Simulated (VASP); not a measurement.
# Mg (Fd-3m) in VASP: a series of runs

The runs below take Mg through single point, with LDA.

All numbers are computed with VASP 6.6.1; they aren't measurements. Logs are shortened: lines on timing, memory, paths and dates and some standing lists are left out, and cuts for length are marked.

### Step 1. The cell of the first run

It takes space group Fd-3m (No. 227, cubic). The conventional cell has a = 6.583 Å, b = 6.583 Å, c = 6.583 Å, α = 90.00°, β = 90.00°, γ = 90.00°. Mg (site symmetry -43m) has 4 Mg at 2.85 Å within 3.8 Å.

This isn't the form of Mg at room conditions, which is hcp.

### Step 2. Single point, LDA (35.67 Å³/atom)

INCAR

```
PREC = Accurate
ENCUT = 520
EDIFF = 1E-7
ISMEAR = -1
SIGMA = 0.08
LREAL = False
LASPH = True
NELM = 100
ALGO = Normal
ISIF = 2
LWAVE = False
LCHARG = False
NBANDS = 9
```

KPOINTS

```
Automatic mesh
0
Gamma
  12 12 12
```

POSCAR

```
Mg
1.0
    0.0000000000      3.2917040022      3.2917040022
    3.2917040022      0.0000000000      3.2917040022
    3.2917040022      3.2917040022      0.0000000000
Mg
2
Direct
   -0.1250000000     -0.1250000000     -0.1250000000
    0.1250000000      0.1250000000      0.1250000000
```

Potentials or basis: VASP PAW LDA potentials, release 64 (Mg).

Started as:

```
$ cat potpaw_LDA.64/Mg/POTCAR > POTCAR
$ mpirun -np 1 vasp_std > vasp.out
```

OUTCAR:

```text
PREC = Accurate
   ENCUT = 520
   EDIFF = 1E-7
   ISMEAR = -1
   LREAL = False
   LASPH = True
   NELM = 100
   ISIF = 2

 ion  position               nearest neighbor table
   1  0.875  0.875  0.875-   2 2.85   2 2.85   2 2.85   2 2.85
   2  0.125  0.125  0.125-   1 2.85   1 2.85   1 2.85   1 2.85

  LATTYP: Found a face centered cubic cell.
 ALAT       =     6.5834080044

  Lattice vectors:

 A1 = (   0.0000000000,   3.2917040022,   3.2917040022)
 A2 = (   3.2917040022,   0.0000000000,   3.2917040022)
 A3 = (   3.2917040022,   3.2917040022,   0.0000000000)

Analysis of symmetry for initial positions (statically):
=====================================================================
 Subroutine PRICEL returns:
 Original cell was already a primitive cell.

 Routine SETGRP: Setting up the symmetry group for a
 face centered cubic supercell.

 Subroutine GETGRP returns: Found 48 space group operations
 (whereof 12 operations were pure point group operations)
 out of a pool of 48 trial point group operations.

The static configuration has the point symmetry D_3d.
 The point group associated with its full space group is O_h .

Analysis of symmetry for dynamics (positions and initial velocities):
=====================================================================
 Subroutine PRICEL returns:
 Original cell was already a primitive cell.

 Routine SETGRP: Setting up the symmetry group for a
 face centered cubic supercell.

 Subroutine GETGRP returns: Found 48 space group operations
 (whereof 12 operations were pure point group operations)
 out of a pool of 48 trial point group operations.

The dynamic configuration has the point symmetry D_3d.
 The point group associated with its full space group is O_h .

 Subroutine INISYM returns: Found 48 space group operations
 (whereof 12 operations are pure point group operations),
 and found     1 'primitive' translations

----------------------------------------------------------------------------------------

                                     Primitive cell

  volume of cell :      71.3333

  direct lattice vectors                    reciprocal lattice vectors
     0.000000000  3.291704002  3.291704002    -0.151897011  0.151897011  0.151897011
     3.291704002  0.000000000  3.291704002     0.151897011 -0.151897011  0.151897011
     3.291704002  3.291704002  0.000000000     0.151897011  0.151897011 -0.151897011

  length of vectors
     4.655172443  4.655172443  4.655172443     0.263093341  0.263093341  0.263093341

  position of ions in fractional coordinates (direct lattice)
     0.875000000  0.875000000  0.875000000
     0.125000000  0.125000000  0.125000000
[... 78 lines left out ...]
   LREAL  =      F    real-space projection
   EDIFFG = 0.1E-05   stopping-criterion for IOM
   NSW    =      0    number of steps for IOM
   IBRION =     -1    ionic relax: 0-MD 1-quasi-New 2-CG
   NFREE  =      0    steps in history (QN), initial steepest desc. (CG)
   ISIF   =      2    stress and relaxation
   ISYM   =      2    0-nonsym 1-usesym 2-fastsym
   POTIM  = 0.5000    time-step for ionic-motion
   TEBEG  =    0.0;   TEEND  =   0.0 temperature during run
   PSTRESS=    0.0 pullay stress
   NELECT =       4.0000    total number of electrons
   NUPDOWN=      -1.0000    fix difference up-down
   EMIN   =  10.00;   EMAX   =-10.00  energy-range for DOS
   EFERMI =   0.00;   METHOD = LEGACY
   ISMEAR =    -1;   SIGMA  =   0.08  broadening in eV -4-tet -1-fermi 0-gaus
   EFERMI_NEDOS =   21; number of points for ismear=-14 and -15
   IALGO  =     38    algorithm
   IMIX   =      4    mixing-type and parameters
     AMIX     =   0.40;   BMIX     =  1.00
     AMIX_MAG =   1.60;   BMIX_MAG =  1.00
  volume/ion in A,a.u.               =      35.67       240.69
  Fermi-wavevector in a.u.,A,eV,Ry     =   0.626610  1.184121  5.342194  0.392640
  Thomas-Fermi vector in A             =   1.687923
   LORBIT       =      0    0 simple, 1 ext, 2 COOP (PROOUT), +10 PAW based schemes
   GGA     = CA    functional components
   LHFCALC =     F    Hartree Fock is set to
   AEXX    =    0.0000 exact exchange contribution
   IVDW    =     0    specifies the selected vdW correction
   LEPSILON=     F    determine dielectric tensor
   LRPA    =     F    only Hartree local field effects (RPA)
 non-spin polarized calculation
  energy-cutoff  :      520.00
  volume of cell :       71.33
 maximum number of plane-waves:      1948
   NGX = 17   NGY = 17   NGZ = 17

 number of electron       4.0000000 magnetization

 Free energy of the ion-electron system (eV)
  ---------------------------------------------------
  ext. energy  EPLUGINS =         0.00000000
  ---------------------------------------------------
  free energy    TOTEN  =        -1.96499346 eV

  energy without entropy =       -1.93501953  energy(sigma->0) =       -1.95000649

 E-fermi :   0.3569     XC(G=0):  -7.1716

 val. band max:        0.3325344319   @ k =  -0.3333   0.3333   0.1667
 cond. band min:       0.3602241985   @ k =  -0.4167   0.3333   0.1667
 fundamental gap:      0.0276897666
 Fermi energy:         0.3568909702

 k-point     1 :       0.0000    0.0000    0.0000
  band No.  band energies     occupation
      1      -4.9386      2.00000
      2       3.8244      0.00000
      3       3.8244      0.00000
      4       3.8244      0.00000
      5       4.8877      0.00000
      6       4.8877      0.00000
      7       4.8877      0.00000
      8       6.9077      0.00000
      9       7.6545      0.00000
[... 265 lines left out ...]
 k-point    24 :      -0.4167    0.1667    0.0000
  band No.  band energies     occupation
      1      -2.8119      2.00000
      2      -1.4587      2.00000
      3       1.3214      0.00001
      4       2.4770      0.00000
      5       4.1952      0.00000
      6       5.8407      0.00000
      7       6.1381      0.00000
      8       8.4845      0.00000
      9       8.6885      0.00000

 [... further k-points ...]
[... 5 lines left out ...]
  --------------------------------------------------------------------------------------
  -------------------------------------------------------------------------------------
  Total        0.2812913      0.2812913      0.2812913      0.0000000     -0.0000000      0.0000000
  in kB        6.3179258      6.3179258      6.3179258      0.0000000     -0.0000000      0.0000000
  external PRESSURE =       6.3179258 kB  Pullay stress =       0.0000000 kB

 VOLUME and BASIS-vectors are now :
 -----------------------------------------------------------------------------
  energy-cutoff  :      520.00
  volume of cell :       71.33
      direct lattice vectors                 reciprocal lattice vectors
     0.000000000  3.291704002  3.291704002    -0.151897011  0.151897011  0.151897011
     3.291704002  0.000000000  3.291704002     0.151897011 -0.151897011  0.151897011
     3.291704002  3.291704002  0.000000000     0.151897011  0.151897011 -0.151897011

 POSITION                                       TOTAL-FORCE (eV/Angst)
 -----------------------------------------------------------------------------------
      5.76048      5.76048      5.76048        -0.000000      0.000000      0.000000
      0.82293      0.82293      0.82293         0.000000     -0.000000     -0.000000
 -----------------------------------------------------------------------------------
    total drift:                               -0.000000      0.000000      0.000000

  FREE ENERGIE OF THE ION-ELECTRON SYSTEM (eV)
  ---------------------------------------------------
  free  energy   TOTEN  =        -1.9649934555 eV

  energy  without entropy=       -1.9350195308  energy(sigma->0) =       -1.95000649
```

Wall time 20 s (1 thread of Intel Xeon Platinum 8559C (Emerald Rapids), shared host); peak memory 0.19 GiB.

What came out:

```yaml
Free_energy: -1.9650 eV
Pressure: 0.6 GPa
Band_gap_on_the_k_mesh: zero (bands 2 and 3 overlap by 4.04 eV)
```

Levels at points of the mesh, in eV from the Fermi level:
| k point | band 1 | band 2 | band 3 | band 4 | band 5 | band 6 | band 7 |
| --- | --- | --- | --- | --- | --- | --- | --- |
| (0.00, 0.00, 0.00) | -5.30 | 3.47 | 3.47 | 3.47 | 4.53 | 4.53 | 4.53 |
| (0.50, 0.00, 0.00) | -3.36 | -2.08 | 2.55 | 2.55 | 4.26 | 4.58 | 4.58 |
| (0.50, 0.50, 0.00) | -2.12 | -2.12 | 1.04 | 1.04 | 2.53 | 2.53 | 10.22 |

### Step 3. Single point, LDA (35.67 Å³/atom)

INCAR

```
ALGO = Normal
EDIFF = 1E-6
ENCUT = 520
GGA = CA
ISIF = 2
ISMEAR = -1
LASPH = True
LCHARG = True
LELF = True
LREAL = False
LVHAR = True
LWAVE = False
NBANDS = 9
NELM = 60
PREC = Accurate
SIGMA = 0.08
```

KPOINTS

```
k-points
0
Gamma
  12 12 12
```

POSCAR is that of step 2.

Potentials or basis: VASP PAW LDA potentials, release 64 (Mg).

Started as:

```
$ cat potpaw_LDA.64/Mg/POTCAR > POTCAR
$ mpirun -np 1 vasp_std > vasp.out
```

Run time: 10 s. Hardware: 1 thread of Intel Xeon 8481C, shared host; peak memory 0.19 GiB.

The run converged. Its results:

| Quantity | Value |
| --- | --- |
| Free energy | -1.9650 eV |
| Pressure | 0.6 GPa |
| Band gap on the k mesh | zero (bands 2 and 3 overlap by 4.04 eV) |

Levels at points of the mesh, in eV from the Fermi level:
```
           k point  band 1  band 2  band 3  band 4  band 5  band 6  band 7
(0.00, 0.00, 0.00)   -5.30    3.47    3.47    3.47    4.53    4.53    4.53
(0.50, 0.00, 0.00)   -3.36   -2.08    2.55    2.55    4.26    4.58    4.58
(0.50, 0.50, 0.00)   -2.12   -2.12    1.04    1.04    2.53    2.53   10.22
```

### Step 4. Single point, LDA

This run uses another cell than the first one, of 37.54 Å³/atom.

INCAR

```
SYSTEM = Mg
PREC = Accurate
ENCUT = 520
EDIFF = 1E-7
ISMEAR = -1
SIGMA = 0.08
LREAL = .False.
LASPH = .True.
NELM = 80
ALGO = Normal
ISIF = 2
LWAVE = .False.
LCHARG = .False.
NBANDS = 9
```

KPOINTS

```
regular mesh
0
Gamma
  12 12 12
  0 0 0
```

POSCAR

```
Mg
1.0
    0.0000000000      3.3484686747      3.3484686747
    3.3484686747      0.0000000000      3.3484686747
    3.3484686747      3.3484686747      0.0000000000
Mg
2
Direct
   -0.1250000000     -0.1250000000     -0.1250000000
    0.1250000000      0.1250000000      0.1250000000
```

Started as:

```
$ cat potpaw_LDA.64/Mg/POTCAR > POTCAR
$ mpirun -np 1 vasp_std > vasp.out
```

Run time: 14 s. Hardware: 1 thread of Intel Xeon 8481C, shared host; peak memory 0.19 GiB.

The run converged. Its results:

```
Free energy            : -1.9712 eV
Pressure               : -0.1 GPa
Band gap on the k mesh : zero (bands 2 and 3 overlap by 3.85 eV)
```

Levels at points of the mesh, in eV from the Fermi level:
| k point | band 1 | band 2 | band 3 | band 4 | band 5 |
| --- | --- | --- | --- | --- | --- |
| (0.00, 0.00, 0.00) | -5.15 | 3.33 | 3.33 | 3.33 | 4.40 |
| (0.50, 0.00, 0.00) | -3.31 | -2.00 | 2.44 | 2.44 | 4.04 |
| (0.50, 0.50, 0.00) | -2.10 | -2.10 | 1.01 | 1.01 | 2.49 |

The gap in the log of VASP goes by the Fermi energy; the results here count the filled bands.